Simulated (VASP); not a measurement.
Wanted: the native input for a VASP 6.6.1 run.

```yaml
Task: single point
Functional: PBE
Potentials_or_basis: VASP PAW PBE potentials, release 64 (Sn_d, S, N, C)
Cutoff: 520 eV
k_mesh: 3 × 3 × 2
Occupations: methfessel-paxton, width 0.15 eV
Spin: no spin polarisation
Dipole_correction: no
Further_INCAR_settings: ALGO = Normal; EDIFF = 1e-06; NBANDS = 57
```

The structure of SnC2S2N2 lies in POSCAR:

```
SnC2S2N2
1.0
    4.9428180000      0.0000000000      0.0000000000
   -0.3230990000      5.7342240000      0.0000000000
   -1.3138200000     -1.9339510000     10.0488870000
Sn S N C
2 4 4 4
Direct
    0.6760128214      0.1839834620      0.2458011519
    0.3234932952      0.8154573254      0.7559772540
    0.2637000670      0.8584807263      0.0915461583
    0.7599153324      0.1528984561      0.9055105307
    0.1299720204      0.2823372044      0.6350087328
    0.8514652765      0.7039338053      0.3649979346
    0.3624951994      0.4050539663      0.1387673083
    0.6291020848      0.5923571188      0.8477600554
    0.4267095685      0.2188030570      0.4183036390
    0.5713981462      0.7742309348      0.5844665185
    0.3267033496      0.6030373919      0.1282971935
    0.6815725291      0.4035011979      0.8698018995
    0.3004894644      0.2524224673      0.5100997752
    0.6946351190      0.7639807099      0.4945438236
```

The input as run:

INCAR

```
PREC     = Accurate       # precision mode
ENCUT    = 520            # plane-wave cutoff, eV
EDIFF    = 1E-6           # SCF threshold, eV
ISMEAR   = 1              # smearing method
SIGMA    = 0.15           # smearing width, eV
LREAL    = F              # projectors in reciprocal space
LASPH    = T              # aspherical terms in the spheres
NELM     = 100            # most SCF steps
ALGO     = Normal         # electronic algorithm
ISIF     = 2              # what is computed and relaxed
LWAVE    = F              # write WAVECAR
LCHARG   = F              # write CHGCAR
GGA      = PE             # functional
NBANDS   = 57             # bands
```

KPOINTS

```
Automatic mesh
0
Gamma
  3 3 2
```

Potentials or basis: VASP PAW PBE potentials, release 64 (Sn_d, S, N, C).

Launch:

```console
$ cat potpaw_PBE.64/Sn_d/POTCAR potpaw_PBE.64/S/POTCAR potpaw_PBE.64/N/POTCAR potpaw_PBE.64/C/POTCAR > POTCAR
$ mpirun -np 1 vasp_std > vasp.out
```

It gave:

* Pressure: 1.3 GPa
* Largest force: 2.036 eV/Å
* Band gap on the k mesh: 2.74 eV

Caveat: the k points lie up to 0.43 Å⁻¹ apart; spin-orbit coupling is left out, which moves the levels of the heavy elements; forces of over 1 eV/Å act on the atoms, so gaps and moduli don't describe the material at rest.

Wall time 3.8 min on 1 thread of AMD EPYC 9R14 (Zen 4), with other jobs on the host, peak memory 0.43 GiB.
